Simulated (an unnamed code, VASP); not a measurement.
## C in VASP and in the unnamed code

File INCAR:

```
PREC = Accurate
ENCUT = 520
EDIFF = 1E-6
ISMEAR = 0
SIGMA = 0.05
LREAL = F
LASPH = T
NELM = 60
ALGO = Normal
ISIF = 2
LWAVE = F
LCHARG = F
GGA = PE
NBANDS = 31
```

Contents of KPOINTS:

```
Automatic mesh
0
Gamma
  12 12 12
```

The input POSCAR:

```
C
1.0
    1.2220000000      0.7055220289     10.6434666667
   -1.2220000000      0.7055220289     10.6434666667
    0.0000000000     -1.4110440579     10.6434666667
C
10
Direct
    0.0248257000      0.0248257000      0.0248257000
    0.9751743000      0.9751743000      0.9751743000
    0.1086810650      0.1086810650      0.1086810650
    0.8913189350      0.8913189350      0.8913189350
    0.1583663742      0.1583663742      0.1583663742
    0.8416336258      0.8416336258      0.8416336258
    0.3748589682      0.3748589682      0.3748589682
    0.6251410318      0.6251410318      0.6251410318
    0.4253192967      0.4253192967      0.4253192967
    0.5746807033      0.5746807033      0.5746807033
```

Input for the unnamed code:

```yaml
crystal:
  lattice:
    - [1.222, 0.7055220289, 10.6434666667]
    - [-1.222, 0.7055220289, 10.6434666667]
    - [0.0, -1.4110440579, 10.6434666667]
  atoms:
    - { symbol: C, position: [0.0248257, 0.0248257, 0.0248257] }
    - { symbol: C, position: [0.9751743, 0.9751743, 0.9751743] }
    - { symbol: C, position: [0.108681065, 0.108681065, 0.108681065] }
    - { symbol: C, position: [0.891318935, 0.891318935, 0.891318935] }
    - { symbol: C, position: [0.1583663742, 0.1583663742, 0.1583663742] }
    - { symbol: C, position: [0.8416336258, 0.8416336258, 0.8416336258] }
    - { symbol: C, position: [0.3748589682, 0.3748589682, 0.3748589682] }
    - { symbol: C, position: [0.6251410318, 0.6251410318, 0.6251410318] }
    - { symbol: C, position: [0.4253192967, 0.4253192967, 0.4253192967] }
    - { symbol: C, position: [0.5746807033, 0.5746807033, 0.5746807033] }
basis:
  ecutwfc: 520.0
kpoints:
  mp_grid: { grid: [12, 12, 12] }
hamiltonian:
  xc: pbe
  pseudopotentials: { kind: paw, paw: { folder: soft_1 } }
scf:
  occupations: { method: gaussian, width: 0.05 }
output:
  forces: true
  stress: true
  eigenvalues: true
```

Alike in both runs: task single point; functional PBE; k mesh 12 × 12 × 12; occupations gaussian, width 0.05 eV; no spin polarisation.

|  | VASP | unnamed code |
| --- | --- | --- |
| version | VASP 6.6.1 | unnamed code |
| potentials or method | VASP PAW PBE potentials, release 64 (C) | scalar-relativistic, plane waves, PAW |
| plane-wave cutoff (eV) | 520 | 520 |
| valence electrons in the cell | 40 | 40 |

```tsv
	VASP	unnamed code	unnamed code less VASP
gap on the k mesh at the Fermi level (eV)	4.09	4.09	+0.003
least direct gap on the mesh (eV)	4.09	4.09	+0.003
pressure (GPa)	18.6	17.8	-0.77
traceless stress, the component that is largest in VASP (GPa)	-46.95	-46.66	+0.288
rms of the force components (eV/Å)	0.062	0.051	-0.0107
```

Atom by atom the forces differ by 0.012 eV/Å (rms over components).

Time and hardware:

|  | VASP | unnamed code |
| --- | --- | --- |
| wall time | not given | 21 s |
| run on | 1 core | 2 threads |
| processor | Intel Xeon 6975P-C (Granite Rapids) | Arm Neoverse N1 |
| launch command | `mpirun -np 1 vasp_std > vasp.out` | `dft run input.yaml --threads 2 --pin off --max-ram 4096MiB --backend cpu --events-out ev --progress --plain --runs-dir out` |

Each time is that of a single run on a host shared with other jobs, which can slow it. A time includes anything else that the run computed. The unnamed code was a development build.
